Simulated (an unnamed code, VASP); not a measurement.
**Two plane-wave programs on TeW**

INCAR

```
SYSTEM = TeW
PREC = Accurate ; ENCUT = 500
EDIFF = 1E-7 ; ISMEAR = 0
SIGMA = 0.2 ; LREAL = .False.
LASPH = .True. ; NELM = 120
ALGO = Normal ; ISIF = 3
LWAVE = .False. ; LCHARG = .False.
GGA = PE ; IBRION = 2
NSW = 36 ; EDIFFG = -0.08
GGA_COMPAT = .False. ; NELMIN = 4
```

Contents of KPOINTS:

```
regular mesh
0
Gamma
  6 6 6
  0 0 0
```

The input POSCAR:

```
TeW
1.0
    0.0000000000      2.7591567800      2.7591567800
    2.7591567800      0.0000000000      2.7591567800
    2.7591567800      2.7591567800      0.0000000000
Te W
1 1
Direct
    0.0000000000      0.0000000000      0.0000000000
    0.5000000000      0.5000000000      0.5000000000
```

Input for the unnamed code:

```yaml
crystal:
  lattice:
    - [0.0, 2.75915678, 2.75915678]
    - [2.75915678, 0.0, 2.75915678]
    - [2.75915678, 2.75915678, 0.0]
  atoms:
    - { symbol: Te, position: [0.0, 0.0, 0.0] }
    - { symbol: W, position: [0.5, 0.5, 0.5] }
basis:
  ecutwfc: 420
kpoints:
  mp_grid: { grid: [6, 6, 6] }
hamiltonian:
  xc: pbe
scf:
  occupations: { method: gaussian, width: 0.2 }
  lower_state_search: "off"
output:
  forces: true
  stress: true
  eigenvalues: true
relax:
  adjacent_minimum: "off"
  f_tol: 0.08
  max_steps: 16
  cell: { stress_tol: 0.8 }
```

Change from the starting cell: species swapped into the CdO type (Fm-3m, No. 225).

Alike in both runs: task relaxation of cell and atoms; functional PBE; k mesh 6 × 6 × 6; occupations gaussian, width 0.2 eV; no spin polarisation.

|  | VASP | unnamed code |
| --- | --- | --- |
| version | VASP 6.6.1 | unnamed code |
| potentials or method | VASP PAW PBE potentials, release 64 (Te, W_sv) | scalar-relativistic, plane waves, PAW |
| plane-wave cutoff (eV) | 500 | 420 |
| valence electrons in the cell | 20 | 30 |

```tsv
	VASP	unnamed code	unnamed code less VASP
gap on the k mesh at the Fermi level, each at its own relaxed structure (eV)	none	none	-
relaxed volume (Å³/atom)	21.94	22.06	+0.127
relaxed length of the cell vector where the two differ most in proportion (Å)	3.959	3.967	+0.0076
```

A gap of «none» marks a metal or a gap that the smearing closes. VASP's potentials hold 20 valence electrons a cell and the unnamed code's 30, so a difference there can come from the potentials and not from the codes.

Neither program's run includes spin-orbit coupling.

Run times:

- unnamed code: 2.9 s of wall time on 1 thread of an Intel Xeon 6975P-C (Granite Rapids), started by `dft run input.yaml --threads 1 --pin off --max-ram 2560MiB --backend cpu --events-out ev --progress --plain --runs-dir out`.

Each run was timed once on a shared host, so it is rough. The unnamed code's time covers its whole relaxation, of 4 steps. The unnamed code was a development build.
